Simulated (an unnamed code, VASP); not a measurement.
# Cr: VASP beside the unnamed code

```xyz
2
Lattice="1.1471 -2.4670 0.0000 1.1471 2.4670 0.0000 0.0000 0.0000 4.0643" Properties=species:S:1:pos:R:3 pbc="T T T"
Cr    1.1471   -1.8282    3.0482
Cr    1.1471    1.8282    1.0161
```

Alike in both runs: task single point; functional PBEsol; k mesh 11 × 11 × 6; occupations fermi-dirac, width 0.05 eV; collinear spin; fixed moment 1.5 μB.

|  | VASP | unnamed code |
| --- | --- | --- |
| version | VASP 6.6.1 | unnamed code |
| potentials or method | VASP PAW PBE potentials, release 64 (Cr_sv) | unnamed-code PAW |
| plane-wave cutoff (eV) | 700 | 420 |
| valence electrons in the cell | 28 | 28 |

```csv
,VASP,unnamed code,unnamed code less VASP
pressure (GPa),0.7,1.5,+0.81
"traceless stress, the component that is largest in VASP (GPa)",-8.22,-8.29,-0.061
rms of the force components (eV/Å),0.152,0.152,-0.0004
net moment per atom (μB),0.75,0.75,0.000
size of the moment on the site where the two differ most (μB),0.64,0.64,+0.001
```

VASP's potentials were made for PBE, not for PBEsol. Site moments also hang on the region over which each program counts them. Atom by atom the forces differ by 0.000 eV/Å (rms over components).

Time and hardware:

- unnamed code: 7.1 s of wall time on 2 threads of an Arm Neoverse V1, started by `dft run input.yaml --threads 2 --pin off --max-ram 5632MiB --backend cpu --events-out ev --progress --plain --runs-dir out`.

Each run was timed once on a shared host, so it is rough. A time includes anything else that the run computed. The unnamed code was a development build. These times show the scale of the cost.
